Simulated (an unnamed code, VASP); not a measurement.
Two plane-wave programs on CaF2

File POSCAR:

```
CaF2
1.0
    0.0000000000      2.7310000000      2.7310000000
    2.7310000000      0.0000000000      2.7310000000
    2.7310000000      2.7310000000      0.0000000000
Ca F
1 2
Direct
    0.0000000000      0.0000000000      0.0000000000
    0.7500000000      0.7500000000      0.7500000000
    0.2500000000      0.2500000000      0.2500000000
```

INCAR.step1

```
SYSTEM = CaF2
PREC = Accurate
ENCUT = 660
ISMEAR = 0
SIGMA = 0.01
LREAL = .False.
LASPH = .True.
NELM = 120
NBANDS = 19
GGA = PE
ALGO = Normal
EDIFF = 1E-5
LWAVE = .True.
LCHARG = .False.
GGA_COMPAT = .False.
```

File INCAR.step2:

```
SYSTEM = CaF2
PREC = Accurate
ENCUT = 660
EDIFF = 1E-6
ISMEAR = 0
SIGMA = 0.01
LREAL = .False.
LASPH = .True.
NELM = 120
ALGO = Normal
ISIF = 2
LWAVE = .False.
LCHARG = .False.
METAGGA = R2SCAN
LMIXTAU = .True.
NBANDS = 19
ISTART = 1
GGA_COMPAT = .False.
```

KPOINTS

```
Automatic mesh
0
Gamma
  8 8 8
  0 0 0
```

File input.yaml:

```yaml
crystal:
  lattice:
    - [0.0, 2.731, 2.731]
    - [2.731, 0.0, 2.731]
    - [2.731, 2.731, 0.0]
  atoms:
    - { symbol: Ca, position: [0.0, 0.0, 0.0] }
    - { symbol: F, position: [0.75, 0.75, 0.75] }
    - { symbol: F, position: [0.25, 0.25, 0.25] }
kpoints:
  mp_grid: { grid: [8, 8, 8] }
  band_path:
    path:
      - [0.0, 0.0, 0.0]
      - [0.5, 0.0, 0.5]
      - [0.625, 0.25, 0.625]
      - [0.375, 0.375, 0.75]
      - [0.5, 0.5, 0.5]
      - [0.5, 0.25, 0.75]
      - [0.0, 0.5, 0.5]
    npoints: 1
hamiltonian:
  xc: r2scan
scf:
  occupations: { method: fixed }
  n_extra_bands: 4
output:
  forces: true
  stress: true
  eigenvalues: true
```

Alike in both runs: functional r2SCAN; k mesh 8 × 8 × 8; no spin polarisation.

|  | VASP | unnamed code |
| --- | --- | --- |
| version | VASP 6.6.1 | unnamed code |
| potentials or method | VASP PAW PBE potentials, release 64 (Ca_sv, F) | unnamed-code PAW |
| plane-wave cutoff (eV) | 660 | 500 |
| occupations | gaussian, width 0.01 eV | fixed |
| valence electrons in the cell | 24 | 24 |
| task | single point | band structure |

The unnamed code gave:

- gap on the k mesh at the Fermi level (eV): 7.96
- least direct gap on the mesh (eV): 8.22
- pressure (GPa): -1.1

Problem. Estimate VASP's values.

Solution. gap on the k mesh at the Fermi level (eV): 7.95; least direct gap on the mesh (eV): 8.21; pressure (GPa): -0.7.

VASP's potentials were made for PBE, not for r2SCAN.

How long it took:

|  | VASP | unnamed code |
| --- | --- | --- |
| wall time | not given | 1.4 s |
| run on | 1 core | 2 threads |
| processor | Intel Xeon 6975P-C (Granite Rapids) | AMD EPYC 7R13 (Zen 3) |
| launch command | `mpirun -np 1 vasp_std > vasp.out` | `dft run input.yaml --threads 2 --pin off --max-ram 29491MiB --backend cpu --events-out ev --progress --plain --runs-dir out` |

Each run was timed once on a host shared with other jobs, which can slow it. A run may also have computed things that aren't shown. The unnamed code was a development build. These times show the scale of the cost.
